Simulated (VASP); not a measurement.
Here is a VASP 6.6.1 calculation.

File INCAR:

```
SYSTEM = FrCl
ALGO = Normal
EDIFF = 1E-6
ENCUT = 500
GGA = PE
GGA_COMPAT = .FALSE.
ISIF = 2
ISMEAR = 0
LASPH = .TRUE.
LCHARG = .TRUE.
LELF = .TRUE.
LREAL = .FALSE.
LVHAR = .TRUE.
LWAVE = .FALSE.
NBANDS = 15
NELM = 120
PREC = Accurate
SIGMA = 0.05
```

File KPOINTS:

```
k-points
0
G
  4 4 4
  0 0 0
```

Contents of POSCAR:

```
FrCl
1.0
    0.0000000000      4.1735601245      4.1735601245
    4.1735601245      0.0000000000      4.1735601245
    4.1735601245      4.1735601245      0.0000000000
Fr Cl
1 1
Direct
    0.0000000000      0.0000000000      0.0000000000
    0.2500000000      0.2500000000      0.2500000000
```

Potentials or basis: VASP PAW PBE potentials, release 64 (Fr_sv, Cl).

Run with:

```sh
$ cat potpaw_PBE.64/Fr_sv/POTCAR potpaw_PBE.64/Cl/POTCAR > POTCAR
$ mpirun -np 1 vasp_std > vasp.out
```

Question: What does it give for the pressure?

Answer: -0.8 GPa.

Question: What does it give for the band gap on the k mesh?

Answer: 3.78 eV (least direct gap 3.94 eV).

Caveat: spin-orbit coupling is left out, which moves the levels of the heavy elements. A k mesh can miss the band edges.

The PBE single point behind this (2 atoms in its input) took 78 s (wall time) on one MPI rank of Intel Xeon 8259CL. The host was shared with other jobs.
